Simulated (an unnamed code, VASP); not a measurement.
**Zn2S: VASP beside the unnamed code**

```xyz
6
Lattice="-3.2335 3.2335 2.4658 3.2335 -3.2335 2.4658 3.2335 3.2335 -2.4658" Properties=species:S:1:pos:R:3 pbc="T T T"
Zn    2.3736    0.8600    0.0000
Zn    0.8600    4.0935    0.0000
Zn    0.8600    2.3736    2.4658
Zn    2.3736   -0.8600    2.4658
S     0.0000    0.0000    2.4658
S     0.0000    0.0000    0.0000
```

Change from the starting cell: species swapped into the Tl2Pt type (I4/mcm, No. 140).

Alike in both runs: task relaxation of cell and atoms; functional PBE; k mesh 10 × 10 × 10; occupations gaussian, width 0.1 eV; no spin polarisation.

```csv
,VASP,unnamed code
version,VASP 6.6.1,unnamed code
potentials or method,"VASP PAW PBE potentials, release 64 (Zn, S)","scalar-relativistic, plane waves, PAW"
plane-wave cutoff (eV),600,420
valence electrons in the cell,60,60
```

The unnamed code gave:

```
gap on the k mesh at the Fermi level, each at its own relaxed structure (eV)  : none
relaxed volume (Å³/atom)                                                      : 17.53
relaxed length of the cell vector where the two differ most in proportion (Å) : 5.221
```

What did VASP give for the same quantities?

gap on the k mesh at the Fermi level, each at its own relaxed structure (eV): none; relaxed volume (Å³/atom): 17.55; relaxed length of the cell vector where the two differ most in proportion (Å): 5.223.

A gap of «none» marks a metal or a gap that the smearing closes.

Run times:

|  | VASP | unnamed code |
| --- | --- | --- |
| wall time | not given | 66 s |
| run on | 1 core | 1 thread |
| processor | Intel Xeon 8259CL | Intel Xeon 6975P-C (Granite Rapids) |
| launch command | `mpirun -np 1 vasp_std > vasp.out` | `dft run input.yaml --threads 1 --pin off --max-ram 2560MiB --backend cpu --events-out ev --progress --plain --runs-dir out` |

Each run was timed once on a host shared with other jobs, which can slow it. The unnamed code's time covers its whole relaxation, of 5 steps. The unnamed code was a development build.
